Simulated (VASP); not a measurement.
## ZrB2: single point with PBE

The system is ZrB2.

```
Zr B
1.0
     0.00000    4.33874    3.29959
     2.49312    0.00000    3.29959
     2.49312    4.33874    0.00000
Zr B
2 4
Direct
  0.00000 0.00000 0.00000
  0.25000 0.25000 0.25000
  0.37715 0.37715 0.62285
  0.62285 0.62285 0.37715
  0.87285 0.87285 0.62715
  0.62715 0.62715 0.87285
```

The cell was generated, and may not be a known phase.

* Program: VASP 6.6.1
* Task: single point
* Functional: PBE
* Potentials or basis: VASP PAW PBE potentials, release 64 (Zr_sv, B)
* Cutoff: 500 eV
* k mesh: 4 × 4 × 4
* Occupations: gaussian, width 0.2 eV
* Spin: no spin polarisation
* Dipole correction: no
* Further INCAR settings: ALGO = Normal; EDIFF = 1e-06; NBANDS = 27

```json
{"Pressure": "0.2 GPa", "Largest force": "0.009 eV/Å", "Band gap on the k mesh": "zero (bands 18 and 19 overlap by 1.82 eV)"}
```

Forces in eV/Å, atoms in the order of the input:
```
Zr   0.000  0.000  0.000
Zr   0.000  0.000  0.000
B    0.000  0.000 -0.009
B    0.000  0.000  0.009
B    0.000  0.000  0.009
B    0.000  0.000 -0.009
```

Stress tensor (GPa, compression positive):
```
0.12 0.00 0.00
0.00 0.34 0.00
0.00 0.00 0.07
```

Levels at points of the mesh, in eV from the Fermi level:
| k point | band 14 | band 15 | band 16 | band 17 | band 18 | band 19 | band 20 | band 21 | band 22 | band 23 |
| --- | --- | --- | --- | --- | --- | --- | --- | --- | --- | --- |
| (0.00, 0.00, 0.00) | -2.77 | -2.56 | -2.44 | -1.72 | -1.20 | -1.19 | 0.95 | 3.08 | 3.13 | 3.46 |
| (0.50, 0.00, 0.00) | -2.89 | -2.53 | -2.14 | -0.91 | 0.37 | 1.06 | 1.59 | 1.76 | 2.13 | 2.65 |
| (0.50, 0.50, 0.00) | -3.86 | -2.06 | -2.06 | -1.26 | -1.26 | 0.93 | 0.93 | 2.85 | 2.85 | 4.36 |
| (0.50, 0.00, 0.50) | -2.71 | -2.65 | -2.65 | -1.11 | -1.11 | 0.44 | 0.44 | 0.95 | 0.95 | 3.99 |
| (0.00, 0.50, 0.50) | -3.36 | -1.14 | -1.14 | -1.05 | -1.05 | 0.85 | 0.85 | 1.67 | 1.67 | 4.23 |

Wall time 38 s on 1 thread of Intel Xeon 8481C (shared host), peak memory 0.2 GiB.

Caveat: the k points lie up to 0.43 Å⁻¹ apart, too coarse for converged energies and pressures of a metal.
